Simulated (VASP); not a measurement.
**TiH5: relaxation of cell and atoms with PBE**

The system is TiH5.

```
Ti H
1.0
     0.00000    2.42870    2.42870
     2.42870    0.00000    2.42870
     2.42870    2.42870    0.00000
Ti H
1 5
Direct
  0.00000 0.00000 0.00000
  0.75000 0.75000 0.75000
  0.87887 0.37371 0.37371
  0.37371 0.37371 0.37371
  0.37371 0.87887 0.37371
  0.37371 0.37371 0.87887
```

The cell was generated, and may not be a known phase.

```json
{
 "Program": "VASP 6.6.1",
 "Task": "relaxation of cell and atoms",
 "Functional": "PBE",
 "Potentials or basis": "VASP PAW PBE potentials, release 64 (Ti_sv, H)",
 "Cutoff": "500 eV",
 "k mesh": "14 × 14 × 14",
 "Occupations": "gaussian, width 0.1 eV",
 "Spin": "no spin polarisation",
 "Dipole correction": "no",
 "Further INCAR settings": "ALGO = Normal; EDIFF = 1e-07; IBRION = 2; EDIFFG = -0.01; NSW = 100; ISIF = 3"
}
```

The relaxed volume is 4.76 Å³/atom, the relaxed cell is a = 3.431 Å, b = 3.431 Å, c = 3.431 Å, α = 60.00°, β = 60.00°, γ = 60.00° and the space group after relaxing (to 0.1 Å) is F-43m (No. 216). The energy gained by relaxing is 0.0 meV/atom. The ionic steps are 3, the pressure after relaxing is 0.1 GPa and the largest force after relaxing is 0.009 eV/Å. The band gap on the k mesh is zero (an odd number of electrons rules out a gap without spin polarisation).

Forces in eV/Å, atoms in the order of the input:
```
Ti   0.000  0.000  0.000
H    0.000  0.000  0.000
H    0.005 -0.005 -0.005
H    0.005  0.005  0.005
H   -0.005  0.005 -0.005
H   -0.005 -0.005  0.005
```

The path:
| step | energy change (eV) | largest force (eV/Å) | pressure (GPa) | volume (Å³) |
| --- | --- | --- | --- | --- |
| 1 | 0.0000 | 0.0219 | -0.32 | 28.65 |
| 2 | -0.0001 | 0.0168 | -0.13 | 28.61 |
| 3 | -0.0002 | 0.0087 | 0.15 | 28.55 |

Final structure:
```yaml
crystal:
  lattice:
    - [0.00000, 2.42586, 2.42586]
    - [2.42586, 0.00000, 2.42586]
    - [2.42586, 2.42586, 0.00000]
  atoms:
    - { symbol: Ti, position: [0.00000, 0.00000, 0.00000] }
    - { symbol: H, position: [0.75000, 0.75000, 0.75000] }
    - { symbol: H, position: [0.87790, 0.37403, 0.37403] }
    - { symbol: H, position: [0.37403, 0.37403, 0.37403] }
    - { symbol: H, position: [0.37403, 0.87790, 0.37403] }
    - { symbol: H, position: [0.37403, 0.37403, 0.87790] }
```

Levels at points of the mesh, in eV from the Fermi level:
```
           k point  band 5  band 6  band 7  band 8  band 9  band 10  band 11  band 12
(0.00, 0.00, 0.00)  -13.01   -1.72   -1.72   -1.72   -0.12     0.63     0.63     3.84
(0.50, 0.00, 0.00)   -9.18   -8.18   -2.50   -2.50    0.02     1.43     1.43     2.80
(0.50, 0.50, 0.00)   -8.07   -7.57   -5.52   -0.60   -0.60     1.42     1.73     1.73
```

It took 3.3 min on 1 thread of Intel(R) Xeon(R) Processor (Emerald Rapids) (shared host), peak memory 0.18 GiB.

Caveat: an odd number of electrons without spin polarisation forces a metal; a magnetic or distorted state may lie lower.
